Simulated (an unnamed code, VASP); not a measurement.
# Two plane-wave programs on BN

POSCAR

```
BN
1.0
    2.5732269247      0.0000000000      0.0000000000
   -1.2866134624      2.2284798865      0.0000000000
    0.0000000000      0.0000000000      8.4582903527
B N
4 4
Direct
    0.0000000000      0.0000000000      0.0003894312
    0.3333333333      0.6666666667      0.2496892035
    0.0000000000      0.0000000000      0.5003894312
    0.6666666667      0.3333333333      0.7496892035
    0.0000000000      0.0000000000      0.1869898385
    0.3333333333      0.6666666667      0.4379315267
    0.0000000000      0.0000000000      0.6869898385
    0.6666666667      0.3333333333      0.9379315267
```

Contents of INCAR.step1:

```
SYSTEM = BN
ALGO = Normal
EDIFF = 1E-5
ENCUT = 1460
GGA = PE
GGA_COMPAT = .False.
ISMEAR = 0
LASPH = .True.
LCHARG = .False.
LREAL = .False.
LWAVE = .True.
NBANDS = 26
NELM = 120
PREC = Accurate
SIGMA = 0.01
```

Contents of INCAR.step2:

```
SYSTEM = BN
ALGO = Normal
EDIFF = 1E-6
ENCUT = 1460
GGA_COMPAT = .False.
ISIF = 2
ISMEAR = 0
ISTART = 1
LASPH = .True.
LCHARG = .False.
LMIXTAU = .True.
LREAL = .False.
LWAVE = .False.
METAGGA = R2SCAN
NBANDS = 26
NELM = 120
PREC = Accurate
SIGMA = 0.01
```

The input KPOINTS:

```
k-points
0
Gamma
  9 9 4
  0 0 0
```

Input for the unnamed code:

```yaml
crystal:
  lattice:
    - [2.5732269247, 0.0, 0.0]
    - [-1.2866134624, 2.2284798865, 0.0]
    - [0.0, 0.0, 8.4582903527]
  atoms:
    - { symbol: B, position: [0.0, 0.0, 0.0003894312] }
    - { symbol: B, position: [0.3333333333, 0.6666666667, 0.2496892035] }
    - { symbol: B, position: [0.0, 0.0, 0.5003894312] }
    - { symbol: B, position: [0.6666666667, 0.3333333333, 0.7496892035] }
    - { symbol: "N", position: [0.0, 0.0, 0.1869898385] }
    - { symbol: "N", position: [0.3333333333, 0.6666666667, 0.4379315267] }
    - { symbol: "N", position: [0.0, 0.0, 0.6869898385] }
    - { symbol: "N", position: [0.6666666667, 0.3333333333, 0.9379315267] }
kpoints:
  mp_grid: { grid: [9, 9, 4] }
hamiltonian:
  xc: r2scan
scf:
  occupations: { method: fixed }
  n_extra_bands: 6
output:
  forces: true
  stress: true
  eigenvalues: true
```

Alike in both runs: task single point; functional r2SCAN; k mesh 9 × 9 × 4; no spin polarisation.

|  | VASP | unnamed code |
| --- | --- | --- |
| version | VASP 6.6.1 | unnamed code |
| potentials or method | VASP PAW PBE potentials, release 64 (B_h, N_h) | plane waves, PAW |
| plane-wave cutoff (eV) | 1460 | 500 |
| occupations | gaussian, width 0.01 eV | fixed |
| valence electrons in the cell | 32 | 32 |

VASP gave:

```
gap on the k mesh at the Fermi level (eV) : 6.11
pressure (GPa)                            : -11.4
rms of the force components (eV/Å)        : 0.006
```

**Question.** Estimate the unnamed code's values.

**Answer.** gap on the k mesh at the Fermi level (eV): 6.12; pressure (GPa): -11.0; rms of the force components (eV/Å): 0.007.

VASP's potentials were made for PBE, not for r2SCAN. Atom by atom the forces differ by 0.001 eV/Å (rms over components).

Cost of the runs:

|  | unnamed code | VASP |
| --- | --- | --- |
| wall time | 4 s | not given |
| run on | 2 threads | 1 core |
| processor | Arm Neoverse V2 | Intel Xeon Platinum 8488C (Sapphire Rapids) |
| launch command | `dft run input.yaml --threads 2 --pin off --max-ram 3686MiB --backend cpu --events-out ev --progress --plain --runs-dir out` | `mpirun -np 1 vasp_std > vasp.out` |

Each time is that of a single run on a host shared with other jobs, which can slow it. A time includes anything else that the run computed. The unnamed code was a development build.
